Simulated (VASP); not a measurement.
# Ba3CaF8 (Cmmm) in VASP: single point with PBE0

Aim: the single point of Ba3CaF8 with PBE0.

All numbers are computed with VASP 6.6.1; they aren't measurements. Logs are shortened: lines on timing, memory, paths and dates and some standing lists are left out, and cuts for length are marked.

### 1 The cell of the first run

It takes space group Cmmm (No. 65, orthorhombic). The conventional cell has a = 8.456 Å, b = 12.076 Å, c = 4.269 Å, α = 90.00°, β = 90.00°, γ = 90.00°. Ba (site symmetry 2/m) has 8 F at 2.60 to 2.69 Å within 3.4 Å. Ba (site symmetry mmm) has 8 F at 2.61 to 2.69 Å within 3.4 Å. F (site symmetry m) has 1 Ca at 2.41 Å and 3 Ba at 2.67 to 2.69 Å and 6 F at 2.85 to 3.20 Å within 3.3 Å. Within 3.3 Å of F (site symmetry m2m) lie 2 Ca at 2.53 Å and 2 Ba at 2.69 Å and 6 F at 2.72 to 3.17 Å. Within 3.4 Å of F (site symmetry m2m) lie 4 Ba at 2.60 to 2.61 Å and 6 F at 3.02 to 3.17 Å. Within 3.2 Å of Ca (site symmetry mmm) lie 8 F at 2.41 to 2.53 Å.

### 2 Single point, PBE0

POSCAR

```
Ba3CaF8
1.0
    4.2281836925     -6.0378118374      0.0000000000
    4.2281836925      6.0378118374      0.0000000000
    0.0000000000      0.0000000000      4.2687737177
Ba F Ca
3 8 1
Direct
    0.0000000000      0.5000000000      0.0000000000
    0.5000000000      0.5000000000      0.5000000000
    0.5000000000      0.0000000000      0.0000000000
    0.3484087607      0.1122110806      0.5000000000
    0.1122110806      0.3484087607      0.5000000000
    0.8873347326      0.1126652674      0.0000000000
    0.6248599688      0.3751400312      0.0000000000
    0.3751400312      0.6248599688      0.0000000000
    0.1126652674      0.8873347326      0.0000000000
    0.8877889194      0.6515912393      0.5000000000
    0.6515912393      0.8877889194      0.5000000000
    0.0000000000      0.0000000000      0.5000000000
```

INCAR.step1

```
SYSTEM = Ba3CaF8
ALGO = Normal
EDIFF = 1E-5
ENCUT = 520
GGA = PE
ISIF = 2
ISMEAR = 0
KPAR = 4
LASPH = .True.
LREAL = .False.
LWAVE = .True.
NBANDS = 60
NELM = 100
PREC = Accurate
SIGMA = 0.01
```

INCAR.step2

```
SYSTEM = Ba3CaF8
AEXX = 0.25
ALGO = Normal
EDIFF = 1E-7
ENCUT = 520
GGA = PE
ISIF = 2
ISMEAR = 0
ISTART = 1
KPAR = 4
LASPH = .True.
LCHARG = .True.
LHFCALC = .True.
LREAL = .False.
LVHAR = .True.
LWAVE = .False.
NBANDS = 60
NELM = 100
PREC = Accurate
PRECFOCK = Fast
SIGMA = 0.01
```

KPOINTS

```
k-points
0
Gamma
  2 2 4
  0 0 0
```

Potentials or basis: VASP PAW PBE potentials, release 64 (Ba_sv, F, Ca_sv).

Launch:

```sh
> cat potpaw_PBE.64/Ba_sv/POTCAR potpaw_PBE.64/F/POTCAR potpaw_PBE.64/Ca_sv/POTCAR > POTCAR
> cp INCAR.step1 INCAR
> mpirun -np 4 vasp_std > vasp.out
> cp INCAR.step2 INCAR
> mpirun -np 4 vasp_std > vasp.out
```

OUTCAR:

```text
SYSTEM = Ba3CaF8
   AEXX = 0.25
   EDIFF = 1E-7
   ENCUT = 520
   GGA = PE
   ISIF = 2
   ISMEAR = 0
   ISTART = 1
   LASPH = .True.
   LHFCALC = .True.
   LREAL = .False.
   NELM = 100
   PREC = Accurate
   PRECFOCK = Fast

 ion  position               nearest neighbor table
   1  0.000  0.500  0.000-   7 2.60   8 2.60   5 2.67  10 2.67   5 2.67  10 2.67   9 2.69   6 2.69
                             3 4.23   3 4.23   2 4.26   2 4.26   2 4.26   2 4.26
   2  0.500  0.500  0.500-   7 2.61   8 2.61   7 2.61   8 2.61  10 2.69  11 2.69   4 2.69   5 2.69
                             1 4.26   3 4.26   1 4.26   3 4.26   3 4.26   3 4.26   1 4.26   1 4.26
   3  0.500  0.000  0.000-   7 2.60   8 2.60   4 2.67  11 2.67   4 2.67  11 2.67   9 2.69   6 2.69
                             1 4.23   1 4.23   2 4.26   2 4.26   2 4.26   2 4.26
   4  0.348  0.112  0.500-  12 2.41   3 2.67   3 2.67   2 2.69
   5  0.112  0.348  0.500-  12 2.41   1 2.67   1 2.67   2 2.69
   6  0.887  0.113  0.000-  12 2.53  12 2.53   1 2.69   3 2.69
   7  0.625  0.375  0.000-   1 2.60   3 2.60   2 2.61   2 2.61
   8  0.375  0.625  0.000-   1 2.60   3 2.60   2 2.61   2 2.61
   9  0.113  0.887  0.000-  12 2.53  12 2.53   1 2.69   3 2.69
  10  0.888  0.652  0.500-  12 2.41   1 2.67   1 2.67   2 2.69
  11  0.652  0.888  0.500-  12 2.41   3 2.67   3 2.67   2 2.69
  12  0.000  0.000  0.500-   4 2.41   5 2.41  10 2.41  11 2.41   6 2.53   9 2.53   6 2.53   9 2.53

  LATTYP: Found a base centered orthorhombic cell.
 ALAT       =     8.4563673850
 B/A-ratio  =     1.4279918463
 C/A-ratio  =     0.5047999363

  Lattice vectors:

 A1 = (   4.2281836925,  -6.0378118374,   0.0000000000)
 A2 = (   4.2281836925,   6.0378118374,   0.0000000000)
 A3 = (   0.0000000000,   0.0000000000,   4.2687737177)

Analysis of symmetry for initial positions (statically):
=====================================================================
 Subroutine PRICEL returns:
 Original cell was already a primitive cell.

 Routine SETGRP: Setting up the symmetry group for a
 base centered orthorhombic supercell.

 Subroutine GETGRP returns: Found  8 space group operations
 (whereof  8 operations were pure point group operations)
 out of a pool of  8 trial point group operations.

The static configuration has the point symmetry D_2h.

Analysis of symmetry for dynamics (positions and initial velocities):
=====================================================================
 Subroutine PRICEL returns:
 Original cell was already a primitive cell.

 Routine SETGRP: Setting up the symmetry group for a
[... 133 lines left out ...]
  Thomas-Fermi vector in A             =   2.379809
   LORBIT       =      0    0 simple, 1 ext, 2 COOP (PROOUT), +10 PAW based schemes
   GGA     = PE    functional components
   LHFCALC =     T    Hartree Fock is set to
   PRECFOCK=fast      Normal, Fast or Accurate (Low or Medium for compatibility)
   ENCUT4O =  -1.0   cutoff for four orbital integrals eV
   NKREDX  =     1    reduce k-point grid by
   NKREDY  =     1    reduce k-point grid by
   NKREDZ  =     1    reduce k-point grid by
   AEXX    =    0.2500 exact exchange contribution
   HFSCREEN=    0.0000 screening length (either q_TF or 0.3 A-1)
   HFSCREENC=   0.0000 screening length for correlation (either q_TF or 0.3 A-1)
   ENCUTFOCK=  -1.0 apply spherical cutoff to Coloumb kernel
   IVDW    =     0    specifies the selected vdW correction
   LEPSILON=     F    determine dielectric tensor
   LRPA    =     F    only Hartree local field effects (RPA)
 non-spin polarized calculation
 Gauss-broadening in eV      SIGMA  =   0.01
  energy-cutoff  :      520.00
  volume of cell :      217.95
 maximum number of plane-waves:      5890
 NGX is ok and might be reduce to    56

 number of electron      95.9999930 magnetization

 Free energy of the ion-electron system (eV)
  ---------------------------------------------------
  ext. energy  EPLUGINS =         0.00000000
  ---------------------------------------------------
  free energy    TOTEN  =       -84.15690621 eV

  energy without entropy =      -84.15690621  energy(sigma->0) =      -84.15690621

 E-fermi :  -3.1890     XC(G=0):  -6.9716

 val. band max:       -3.2577295728   @ k =   0.0000   0.0000   0.5000
 cond. band min:       5.5938345519   @ k =   0.0000   0.0000   0.0000
 fundamental gap:      8.8515641247
 Fermi energy:        -3.1889533591

 k-point     1 :       0.0000    0.0000    0.0000
  band No.  band energies     occupation
      1     -42.1097      2.00000
      2     -27.9681      2.00000
      3     -27.5232      2.00000
      4     -27.5216      2.00000
      5     -25.2385      2.00000
      6     -24.9551      2.00000
[... 556 lines left out ...]
     59       8.8472      0.00000
     60       9.2272      0.00000

------------------------ aborting loop because EDIFF is reached ----------------------------------------

  FORCE on cell =-STRESS in cart. coord.  units (eV):
  Direction    XX          YY          ZZ          XY          YZ          ZX
  --------------------------------------------------------------------------------------
  -------------------------------------------------------------------------------------
  Total        1.8612315      1.8361366      1.8603483      0.0000000      0.0000000      0.0000000
  in kB       13.6818373     13.4973660     13.6753448      0.0000000      0.0000000      0.0000000
  external PRESSURE =      13.6181827 kB  Pullay stress =       0.0000000 kB

 VOLUME and BASIS-vectors are now :
 -----------------------------------------------------------------------------
  energy-cutoff  :      520.00
  volume of cell :      217.95
      direct lattice vectors                 reciprocal lattice vectors
     4.228183693 -6.037811837  0.000000000     0.118254086 -0.082811458  0.000000000
     4.228183693  6.037811837  0.000000000     0.118254086  0.082811458  0.000000000
     0.000000000  0.000000000  4.268773718     0.000000000  0.000000000  0.234259313

 POSITION                                       TOTAL-FORCE (eV/Angst)
 -----------------------------------------------------------------------------------
      2.11409      3.01891      0.00000         0.000000     -0.000000     -0.000000
      4.22818      0.00000      2.13439         0.000000     -0.000000     -0.000000
      2.11409     -3.01891      0.00000         0.000000     -0.000000     -0.000000
      1.94759     -1.42612      2.13439         0.002183     -0.008224     -0.000000
      1.94759      1.42612      2.13439         0.002183      0.008224      0.000000
      4.22818     -4.67731      0.00000         0.000000      0.005958      0.000000
      4.22818     -1.50776      0.00000         0.000000     -0.009401     -0.000000
      4.22818      1.50776      0.00000         0.000000      0.009401     -0.000000
      4.22818      4.67731      0.00000         0.000000     -0.005958     -0.000000
      6.50878     -1.42612      2.13439        -0.002183     -0.008224     -0.000000
      6.50878      1.42612      2.13439        -0.002183      0.008224     -0.000000
      0.00000      0.00000      2.13439         0.000000     -0.000000     -0.000000
 -----------------------------------------------------------------------------------
    total drift:                                0.000000     -0.000000      0.000000

  FREE ENERGIE OF THE ION-ELECTRON SYSTEM (eV)
  ---------------------------------------------------
  free  energy   TOTEN  =       -84.1569062114 eV

  energy  without entropy=      -84.1569062114  energy(sigma->0) =      -84.15690621
```

OSZICAR.step1:

```text
N       E                     dE             d eps       ncg     rms          rms(c)
DAV:   1     0.846224930912E+03    0.84622E+03   -0.50856E+04  1088   0.152E+03
DAV:   2    -0.783872006718E+01   -0.85406E+03   -0.82658E+03  1364   0.374E+02
DAV:   3    -0.720435515508E+02   -0.64205E+02   -0.63882E+02  1408   0.109E+02
DAV:   4    -0.746865522337E+02   -0.26430E+01   -0.26401E+01  1664   0.177E+01
DAV:   5    -0.747553084848E+02   -0.68756E-01   -0.68746E-01  1552   0.242E+00    0.173E+01
DAV:   6    -0.678971025994E+02    0.68582E+01   -0.32910E+01  1372   0.259E+01    0.841E+00
DAV:   7    -0.680244991651E+02   -0.12740E+00   -0.24561E+00  1440   0.635E+00    0.457E+00
DAV:   8    -0.680921163045E+02   -0.67617E-01   -0.36467E-01  1232   0.345E+00    0.105E+00
DAV:   9    -0.681133685559E+02   -0.21252E-01   -0.10960E-01  1256   0.144E+00    0.241E-01
DAV:  10    -0.681265418050E+02   -0.13173E-01   -0.13376E-02  1344   0.469E-01    0.194E-01
DAV:  11    -0.681300400797E+02   -0.34983E-02   -0.32263E-03  1248   0.247E-01    0.509E-02
DAV:  12    -0.681301017778E+02   -0.61698E-04   -0.37094E-04  1392   0.804E-02    0.188E-02
DAV:  13    -0.681301437737E+02   -0.41996E-04   -0.11289E-04  1208   0.502E-02    0.184E-02
DAV:  14    -0.681301381104E+02    0.56633E-05   -0.25737E-05  1000   0.246E-02
   1 F= -.68130138E+02 E0= -.68130138E+02  d E =-.635927E-22
```

It took 39 min on 4 MPI ranks of Intel Xeon Platinum 8259CL at 2.50GHz (Skylake/Cascade Lake), shared host; peak memory 0.45 GiB.

Results:

* Free energy: -84.1569 eV
* Pressure: 1.4 GPa
* Largest force: 0.009 eV/Å
* Band gap on the k mesh: 8.85 eV (least direct gap 8.87 eV)

Forces on the atoms (eV/Å):
```
Ba   0.000  0.000  0.000
Ba   0.000  0.000  0.000
Ba   0.000  0.000  0.000
F    0.002 -0.008  0.000
F    0.002  0.008  0.000
F    0.000  0.006  0.000
F    0.000 -0.009  0.000
F    0.000  0.009  0.000
F    0.000 -0.006  0.000
F   -0.002 -0.008  0.000
F   -0.002  0.008  0.000
Ca   0.000  0.000  0.000
```

Caveat: the k points lie up to 0.45 Å⁻¹ apart; the PAW data sets were made with another functional, which shifts forces and pressure a little; spin-orbit coupling is left out, which moves the levels of the heavy elements. A k mesh can miss the band edges.
